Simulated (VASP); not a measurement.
# Ti3SiPd in VASP: notebook

Runs on Ti3SiPd. Level: PBE. Tasks: single point.

Program: VASP 6.6.1. These are calculated values, not measurements. Logs are shortened: lines on timing, memory, paths and dates and some standing lists are left out, and cuts for length are marked.

## 1. The cell of the first run

The typed cell holds 5 atoms: a = 3.445 Å, b = 3.445 Å, c = 7.597 Å, α = 90.00°, β = 90.00°, γ = 90.06°.

The cell was generated, and may not be a known phase.

## 2. Single point, PBE

INCAR

```
SYSTEM = Ti3SiPd
ALGO = Normal
EDIFF = 1E-6
ENCUT = 500
GGA = PE
GGA_COMPAT = .FALSE.
ISIF = 2
ISMEAR = 0
LASPH = .TRUE.
LCHARG = .FALSE.
LREAL = .FALSE.
LWAVE = .FALSE.
NBANDS = 33
NELM = 120
PREC = Accurate
SIGMA = 0.2
```

KPOINTS

```
k-points
0
G
  5 5 3
  0 0 0
```

POSCAR

```
Ti3SiPd
1.0
    2.4346186748     -2.4373707854      0.0000000000
    2.4346186748      2.4373707854      0.0000000000
    0.0000000000      0.0000000000      7.5968608477
Ti Si Pd
3 1 1
Direct
    0.0000000000      0.0000000000      0.3350831432
    0.0000000000      0.0000000000      0.6649168568
    0.0000000000      0.0000000000      0.0000000000
    0.5000000000      0.5000000000      0.5000000000
    0.5000000000      0.5000000000      0.0000000000
```

Potentials or basis: VASP PAW PBE potentials, release 64 (Ti_sv, Si, Pd).

The run is started by

```console
$ cat potpaw_PBE.64/Ti_sv/POTCAR potpaw_PBE.64/Si/POTCAR potpaw_PBE.64/Pd/POTCAR > POTCAR
$ mpirun -np 1 vasp_std > vasp.out
```

OUTCAR:

```text
SYSTEM = Ti3SiPd
   EDIFF = 1E-6
   ENCUT = 500
   GGA = PE
   ISIF = 2
   ISMEAR = 0
   LASPH = .TRUE.
   LREAL = .FALSE.
   NELM = 120
   PREC = Accurate

 ion  position               nearest neighbor table
   1  0.000  0.000  0.335-   2 2.51   3 2.55   4 2.74   4 2.74   4 2.74   4 2.74
   2  0.000  0.000  0.665-   1 2.51   3 2.55   4 2.74   4 2.74   4 2.74   4 2.74
   3  0.000  0.000  0.000-   5 2.43   5 2.43   5 2.44   5 2.44   1 2.55   2 2.55
   4  0.500  0.500  0.500-   1 2.74   2 2.74   1 2.74   2 2.74   1 2.74   2 2.74   1 2.74   2 2.74

   5  0.500  0.500  0.000-   3 2.43   3 2.43   3 2.44   3 2.44

  LATTYP: Found a base centered orthorhombic cell.
 ALAT       =     4.8692373496
 B/A-ratio  =     1.0011304072
 C/A-ratio  =     1.5601746849

  Lattice vectors:

 A1 = (   2.4346186748,  -2.4373707854,   0.0000000000)
 A2 = (   2.4346186748,   2.4373707854,   0.0000000000)
 A3 = (   0.0000000000,   0.0000000000,   7.5968608477)

Analysis of symmetry for initial positions (statically):
=====================================================================
 Subroutine PRICEL returns:
 Original cell was already a primitive cell.

 Routine SETGRP: Setting up the symmetry group for a
 base centered orthorhombic supercell.

 Subroutine GETGRP returns: Found  8 space group operations
 (whereof  8 operations were pure point group operations)
 out of a pool of  8 trial point group operations.

The static configuration has the point symmetry D_2h.

Analysis of symmetry for dynamics (positions and initial velocities):
=====================================================================
 Subroutine PRICEL returns:
 Original cell was already a primitive cell.

 Routine SETGRP: Setting up the symmetry group for a
 base centered orthorhombic supercell.

 Subroutine GETGRP returns: Found  8 space group operations
 (whereof  8 operations were pure point group operations)
 out of a pool of  8 trial point group operations.

The dynamic configuration has the point symmetry D_2h.

 Subroutine INISYM returns: Found  8 space group operations
 (whereof  8 operations are pure point group operations),
 and found     1 'primitive' translations

----------------------------------------------------------------------------------------

                                     Primitive cell

  volume of cell :      90.1606

[... 86 lines left out ...]
   NELM   =    120;   NELMIN=  2; NELMDL= -5     # of ELM steps
   EDIFF  = 0.1E-05   stopping-criterion for ELM
   LREAL  =      F    real-space projection
   EDIFFG = 0.1E-04   stopping-criterion for IOM
   NSW    =      0    number of steps for IOM
   IBRION =     -1    ionic relax: 0-MD 1-quasi-New 2-CG
   NFREE  =      0    steps in history (QN), initial steepest desc. (CG)
   ISIF   =      2    stress and relaxation
   ISYM   =      2    0-nonsym 1-usesym 2-fastsym
   POTIM  = 0.5000    time-step for ionic-motion
   TEBEG  =    0.0;   TEEND  =   0.0 temperature during run
   PSTRESS=    0.0 pullay stress
   NELECT =      50.0000    total number of electrons
   NUPDOWN=      -1.0000    fix difference up-down
   EMIN   =  10.00;   EMAX   =-10.00  energy-range for DOS
   EFERMI =   0.00;   METHOD = LEGACY
   ISMEAR =     0;   SIGMA  =   0.20  broadening in eV -4-tet -1-fermi 0-gaus
   EFERMI_NEDOS =   21; number of points for ismear=-14 and -15
   IALGO  =     38    algorithm
   IMIX   =      4    mixing-type and parameters
     AMIX     =   0.40;   BMIX     =  1.00
     AMIX_MAG =   1.60;   BMIX_MAG =  1.00
  volume/ion in A,a.u.               =      18.03       121.69
  Fermi-wavevector in a.u.,A,eV,Ry     =   1.345011  2.541703 24.613692  1.809055
  Thomas-Fermi vector in A             =   2.472959
   LORBIT       =      0    0 simple, 1 ext, 2 COOP (PROOUT), +10 PAW based schemes
   GGA     = PE    functional components
   LHFCALC =     F    Hartree Fock is set to
   AEXX    =    0.0000 exact exchange contribution
   IVDW    =     0    specifies the selected vdW correction
   LEPSILON=     F    determine dielectric tensor
   LRPA    =     F    only Hartree local field effects (RPA)
 non-spin polarized calculation
 Gauss-broadening in eV      SIGMA  =   0.20
  energy-cutoff  :      500.00
  volume of cell :       90.16
 maximum number of plane-waves:      2306
 NGX is ok and might be reduce to    28

 number of electron      49.9999989 magnetization

 Free energy of the ion-electron system (eV)
  ---------------------------------------------------
  ext. energy  EPLUGINS =         0.00000000
  ---------------------------------------------------
  free energy    TOTEN  =       -33.06786503 eV

  energy without entropy =      -32.94348173  energy(sigma->0) =      -33.00567338

 E-fermi :   7.8621     XC(G=0): -11.1062

 val. band max:        7.8263472075   @ k =   0.2000  -0.0000   0.0000
 cond. band min:       7.8637747792   @ k =  -0.2000   0.2000   0.0000
 fundamental gap:      0.0374275717
 Fermi energy:         7.8620637521

 k-point     1 :       0.0000    0.0000    0.0000
  band No.  band energies     occupation
      1     -49.2671      2.00000
      2     -49.1286      2.00000
      3     -49.0634      2.00000
      4     -25.6821      2.00000
      5     -25.6393      2.00000
      6     -25.5478      2.00000
[... 637 lines left out ...]
     32       9.9046      0.00000
     33      10.1704      0.00000

------------------------ aborting loop because EDIFF is reached ----------------------------------------

  FORCE on cell =-STRESS in cart. coord.  units (eV):
  Direction    XX          YY          ZZ          XY          YZ          ZX
  --------------------------------------------------------------------------------------
  -------------------------------------------------------------------------------------
  Total        0.0749580      0.0062507      0.1244121      0.0000000      0.0000000      0.0000000
  in kB        1.3320234      0.1110767      2.2108359      0.0000000      0.0000000      0.0000000
  external PRESSURE =       1.2179787 kB  Pullay stress =       0.0000000 kB

 VOLUME and BASIS-vectors are now :
 -----------------------------------------------------------------------------
  energy-cutoff  :      500.00
  volume of cell :       90.16
      direct lattice vectors                 reciprocal lattice vectors
     2.434618675 -2.437370785  0.000000000     0.205370970 -0.205139080  0.000000000
     2.434618675  2.437370785  0.000000000     0.205370970  0.205139080  0.000000000
     0.000000000  0.000000000  7.596860848     0.000000000  0.000000000  0.131633318

 POSITION                                       TOTAL-FORCE (eV/Angst)
 -----------------------------------------------------------------------------------
      0.00000      0.00000      2.54558        -0.000000      0.000000     -0.023348
      0.00000      0.00000      5.05128         0.000000      0.000000      0.023348
      0.00000      0.00000      0.00000         0.000000      0.000000     -0.000000
      2.43462      0.00000      3.79843         0.000000     -0.000000     -0.000000
      2.43462      0.00000      0.00000         0.000000      0.000000     -0.000000
 -----------------------------------------------------------------------------------
    total drift:                                0.000000      0.000000     -0.000000

  FREE ENERGIE OF THE ION-ELECTRON SYSTEM (eV)
  ---------------------------------------------------
  free  energy   TOTEN  =       -33.0678650275 eV

  energy  without entropy=      -32.9434817285  energy(sigma->0) =      -33.00567338
```

OSZICAR:

```text
N       E                     dE             d eps       ncg     rms          rms(c)
DAV:   1     0.585019188073E+03    0.58502E+03   -0.24052E+04  1188   0.167E+03
DAV:   2     0.284430808157E+02   -0.55658E+03   -0.54031E+03  1206   0.504E+02
DAV:   3    -0.310778305026E+02   -0.59521E+02   -0.57619E+02  1909   0.148E+02
DAV:   4    -0.373095971853E+02   -0.62318E+01   -0.61544E+01  1879   0.402E+01
DAV:   5    -0.376060896207E+02   -0.29649E+00   -0.29620E+00  1704   0.780E+00    0.166E+01
DAV:   6    -0.335589003710E+02    0.40472E+01   -0.35123E+01  1737   0.374E+01    0.746E+00
DAV:   7    -0.335952160939E+02   -0.36316E-01   -0.10518E+01  1591   0.249E+01    0.659E+00
DAV:   8    -0.332769972206E+02    0.31822E+00   -0.34876E+00  1597   0.120E+01    0.439E+00
DAV:   9    -0.330897960831E+02    0.18720E+00   -0.14407E+00  1953   0.884E+00    0.277E+00
DAV:  10    -0.330687546747E+02    0.21041E-01   -0.29747E-01  1665   0.367E+00    0.876E-01
DAV:  11    -0.330680012546E+02    0.75342E-03   -0.69083E-02  1671   0.239E+00    0.393E-01
DAV:  12    -0.330677478155E+02    0.25344E-03   -0.83271E-03  1651   0.861E-01    0.875E-02
DAV:  13    -0.330678766813E+02   -0.12887E-03   -0.93438E-04  1719   0.249E-01    0.457E-02
DAV:  14    -0.330678646816E+02    0.12000E-04   -0.12343E-04  1655   0.944E-02    0.829E-03
DAV:  15    -0.330678643951E+02    0.28642E-06   -0.11041E-05  1542   0.249E-02    0.552E-03
DAV:  16    -0.330678654018E+02   -0.10066E-05   -0.13488E-06  1238   0.969E-03    0.321E-03
DAV:  17    -0.330678650275E+02    0.37427E-06   -0.32408E-07   850   0.485E-03
   1 F= -.33067865E+02 E0= -.33005673E+02  d E =-.124383E+00
```

It took 57 s on 1 thread of Intel Xeon (Emerald Rapids), shared host; peak memory 0.22 GiB.

Results:

| Property | Result |
| --- | --- |
| Free energy | -33.0679 eV |
| Pressure | 0.1 GPa |
| Largest force | 0.023 eV/Å |
| Band gap on the k mesh | zero (bands 25 and 26 overlap by 0.27 eV) |

Forces on the atoms (eV/Å):
```
Ti   0.000  0.000 -0.023
Ti   0.000  0.000  0.023
Ti   0.000  0.000  0.000
Si   0.000  0.000  0.000
Pd   0.000  0.000  0.000
```

Caveat: the k points lie up to 0.36 Å⁻¹ apart.

## 3. Single point, PBE

This run uses another cell than the first one, of 22.83 Å³/atom.

INCAR is that of step 2.

KPOINTS

```
k-points
0
G
  4 4 3
  0 0 0
```

POSCAR

```
Ti3SiPd
1.0
    5.0515282315      0.0000000000      0.0000000000
    0.0000000000      5.0515282315      0.0000000000
    0.0000000000      0.0000000000      4.4724570064
Ti Si Pd
3 1 1
Direct
    0.0000000000      0.5000000000      0.0000000000
    0.5000000000      0.0000000000      0.0000000000
    0.0000000000      0.0000000000      0.0000000000
    0.5000000000      0.5000000000      0.5000000000
    0.5000000000      0.5000000000      0.0000000000
```

Potentials or basis: VASP PAW PBE potentials, release 64 (Ti_sv, Si, Pd).

The run is started by

```console
$ cat potpaw_PBE.64/Ti_sv/POTCAR potpaw_PBE.64/Si/POTCAR potpaw_PBE.64/Pd/POTCAR > POTCAR
$ mpirun -np 1 vasp_std > vasp.out
```

It took 67 s on 1 thread of Intel Xeon 8481C, shared host; peak memory 0.24 GiB.

The run converged. Its results:

* Free energy: -29.9980 eV
* Pressure: -0.3 GPa
* Band gap on the k mesh: zero (bands 25 and 26 overlap by 0.93 eV)

Stress tensor (GPa, compression positive):
```
-0.41  0.00  0.00
 0.00 -0.41  0.00
 0.00  0.00  0.06
```

Levels at points of the mesh, in eV from the Fermi level:
| k point | band 22 | band 23 | band 24 | band 25 | band 26 | band 27 | band 28 | band 29 |
| --- | --- | --- | --- | --- | --- | --- | --- | --- |
| (0.00, 0.00, 0.00) | -1.25 | -1.19 | -0.92 | -0.41 | -0.41 | -0.41 | 0.32 | 1.23 |
| (0.50, 0.00, 0.00) | -1.23 | -0.44 | -0.07 | -0.05 | 0.57 | 0.61 | 0.71 | 0.98 |
| (0.50, 0.50, 0.00) | -0.67 | -0.17 | -0.17 | 0.18 | 0.46 | 0.46 | 0.88 | 1.01 |

Caveat: the k points lie up to 0.47 Å⁻¹ apart, too coarse for converged energies and pressures of a metal.

## 4. Single point, PBE

This run uses another cell than the first one, of 18.16 Å³/atom.

INCAR

```
ALGO = Normal
EDIFF = 1E-6
ENCUT = 500
GGA = PE
GGA_COMPAT = F
ISIF = 2
ISMEAR = 0
LASPH = T
LCHARG = F
LREAL = F
LWAVE = F
NBANDS = 33
NELM = 120
PREC = Accurate
SIGMA = 0.2
```

KPOINTS

```
k-points
0
Gamma
  5 5 3
```

POSCAR

```
Ti3SiPd
1.0
    3.4989895057      0.0000000000      0.0000000000
    0.0000000000      3.4989895057      0.0000000000
    0.0000000000      0.0000000000      7.4145380363
Ti Si Pd
3 1 1
Direct
    0.5000000000      0.5000000000      0.3367612193
    0.5000000000      0.5000000000      0.6632387807
    0.0000000000      0.0000000000      0.0000000000
    0.0000000000      0.0000000000      0.5000000000
    0.5000000000      0.5000000000      0.0000000000
```

Potentials or basis: VASP PAW PBE potentials, release 64 (Ti_sv, Si, Pd).

The run is started by

```console
$ cat potpaw_PBE.64/Ti_sv/POTCAR potpaw_PBE.64/Si/POTCAR potpaw_PBE.64/Pd/POTCAR > POTCAR
$ mpirun -np 1 vasp_std > vasp.out
```

OUTCAR:

```text
EDIFF = 1E-6
   ENCUT = 500
   GGA = PE
   ISIF = 2
   ISMEAR = 0
   LASPH = T
   LREAL = F
   NELM = 120
   PREC = Accurate

 ion  position               nearest neighbor table
   1  0.500  0.500  0.337-   2 2.42   5 2.50   4 2.75   4 2.75   4 2.75   4 2.75
   2  0.500  0.500  0.663-   1 2.42   5 2.50   4 2.75   4 2.75   4 2.75   4 2.75
   3  0.000  0.000  0.000-   5 2.47   5 2.47   5 2.47   5 2.47
   4  0.000  0.000  0.500-   1 2.75   2 2.75   1 2.75   2 2.75   1 2.75   2 2.75   1 2.75   2 2.75

   5  0.500  0.500  0.000-   3 2.47   3 2.47   3 2.47   3 2.47   1 2.50   2 2.50

  LATTYP: Found a simple tetragonal cell.
 ALAT       =     3.4989895057
 C/A-ratio  =     2.1190512359

  Lattice vectors:

 A1 = (   3.4989895057,   0.0000000000,   0.0000000000)
 A2 = (   0.0000000000,   3.4989895057,   0.0000000000)
 A3 = (   0.0000000000,   0.0000000000,   7.4145380363)

Analysis of symmetry for initial positions (statically):
=====================================================================
[... 165 lines left out ...]

 E-fermi :   7.8966     XC(G=0): -11.0886

 val. band max:        7.8805740000   @ k =   0.4000   0.2000   0.3333
 cond. band min:       7.8971599762   @ k =   0.4000   0.0000   0.3333
 fundamental gap:      0.0165859762
 Fermi energy:         7.8965697276

 k-point     1 :       0.0000    0.0000    0.0000
  band No.  band energies     occupation
      1     -49.7114      2.00000
      2     -49.1926      2.00000
      3     -49.0467      2.00000
      4     -26.0210      2.00000
      5     -25.8912      2.00000
      6     -25.8912      2.00000
[... 421 lines left out ...]
     32       9.8353      0.00000
     33      10.1299      0.00000

------------------------ aborting loop because EDIFF is reached ----------------------------------------

  FORCE on cell =-STRESS in cart. coord.  units (eV):
  Direction    XX          YY          ZZ          XY          YZ          ZX
  --------------------------------------------------------------------------------------
  -------------------------------------------------------------------------------------
  Total       -0.0410145     -0.0410145      0.3143966      0.0000000      0.0000000      0.0000000
  in kB       -0.7239000     -0.7239000      5.5490558      0.0000000      0.0000000      0.0000000
  external PRESSURE =       1.3670853 kB  Pullay stress =       0.0000000 kB

 VOLUME and BASIS-vectors are now :
 -----------------------------------------------------------------------------
  energy-cutoff  :      500.00
  volume of cell :       90.78
      direct lattice vectors                 reciprocal lattice vectors
     3.498989506  0.000000000  0.000000000     0.285796799  0.000000000  0.000000000
     0.000000000  3.498989506  0.000000000     0.000000000  0.285796799  0.000000000
     0.000000000  0.000000000  7.414538036     0.000000000  0.000000000  0.134870169

 POSITION                                       TOTAL-FORCE (eV/Angst)
 -----------------------------------------------------------------------------------
      1.74949      1.74949      2.49693        -0.000000      0.000000     -0.094731
      1.74949      1.74949      4.91761         0.000000     -0.000000      0.094731
      0.00000      0.00000      0.00000         0.000000      0.000000      0.000000
      0.00000      0.00000      3.70727         0.000000      0.000000      0.000000
      1.74949      1.74949      0.00000         0.000000      0.000000      0.000000
 -----------------------------------------------------------------------------------
    total drift:                                0.000000      0.000000      0.000000

  FREE ENERGIE OF THE ION-ELECTRON SYSTEM (eV)
  ---------------------------------------------------
  free  energy   TOTEN  =       -34.1124744856 eV

  energy  without entropy=      -33.9914109556  energy(sigma->0) =      -34.05194272
```

OSZICAR:

```text
N       E                     dE             d eps       ncg     rms          rms(c)
DAV:   1     0.575614999828E+03    0.57561E+03   -0.24031E+04   792   0.167E+03
DAV:   2     0.241978141510E+02   -0.55142E+03   -0.53687E+03   792   0.499E+02
DAV:   3    -0.331109021295E+02   -0.57309E+02   -0.55784E+02  1241   0.145E+02
DAV:   4    -0.393804122097E+02   -0.62695E+01   -0.61757E+01  1248   0.400E+01
DAV:   5    -0.397021081947E+02   -0.32170E+00   -0.32152E+00  1128   0.786E+00    0.169E+01
DAV:   6    -0.350838589403E+02    0.46182E+01   -0.41765E+01  1084   0.424E+01    0.102E+01
DAV:   7    -0.358499459826E+02   -0.76609E+00   -0.25410E+01  1146   0.267E+01    0.957E+00
DAV:   8    -0.343382137402E+02    0.15117E+01   -0.79433E+00  1141   0.132E+01    0.362E+00
DAV:   9    -0.341202356399E+02    0.21798E+00   -0.97380E-01  1117   0.635E+00    0.199E+00
DAV:  10    -0.341578872820E+02   -0.37652E-01   -0.58043E-01  1245   0.394E+00    0.230E+00
DAV:  11    -0.341168322184E+02    0.41055E-01   -0.41100E-01  1130   0.338E+00    0.777E-01
DAV:  12    -0.341151910485E+02    0.16412E-02   -0.77892E-02  1086   0.129E+00    0.468E-01
DAV:  13    -0.341126169445E+02    0.25741E-02   -0.19193E-02  1084   0.609E-01    0.122E-01
DAV:  14    -0.341124679409E+02    0.14900E-03   -0.85961E-04  1087   0.167E-01    0.255E-02
DAV:  15    -0.341124781203E+02   -0.10179E-04   -0.90662E-05  1247   0.643E-02    0.175E-02
DAV:  16    -0.341124742729E+02    0.38474E-05   -0.17435E-05  1103   0.286E-02    0.678E-03
DAV:  17    -0.341124744856E+02   -0.21265E-06   -0.25524E-06   909   0.916E-03
   1 F= -.34112474E+02 E0= -.34051943E+02  d E =-.121064E+00
```

Wall time 66 s (1 thread of Intel Xeon 8481C, shared host); peak memory 0.2 GiB.

What came out:

```yaml
Free_energy: -34.1125 eV
Pressure: 0.1 GPa
Largest_force: 0.095 eV/Å
Band_gap_on_the_k_mesh: zero (bands 25 and 26 overlap by 0.48 eV)
```

Forces on the atoms (eV/Å):
```
Ti   0.000  0.000 -0.095
Ti   0.000  0.000  0.095
Ti   0.000  0.000  0.000
Si   0.000  0.000  0.000
Pd   0.000  0.000  0.000
```

## 5. Overview

```csv
cell,k mesh,gap on the mesh (eV),pressure (GPa),largest force (eV/Å)
"a = 3.445, b = 3.445, c = 7.597 Å, angles 90.0, 90.0, 90.1°, 5 atoms, atomic positions A",5 × 5 × 3,none,0.1,0.02
"a = 5.052, b = 5.052, c = 4.472 Å, 5 atoms, atomic positions B",4 × 4 × 3,none,-0.3,-
"a = 3.499, b = 3.499, c = 7.415 Å, 5 atoms, atomic positions C",5 × 5 × 3,none,0.1,0.09
```

Alike in all rows: task single point; level PBE; potentials or basis VASP PAW PBE potentials, release 64 (Ti_sv, Si, Pd); no spin polarisation; cutoff (eV) 500; smearing gaussian 0.2 eV.

Caveats: some runs use coarse meshes.

Absolute energies hang on the potentials; compare differences alone.

The gap in the log of VASP goes by the Fermi energy; the results here count the filled bands.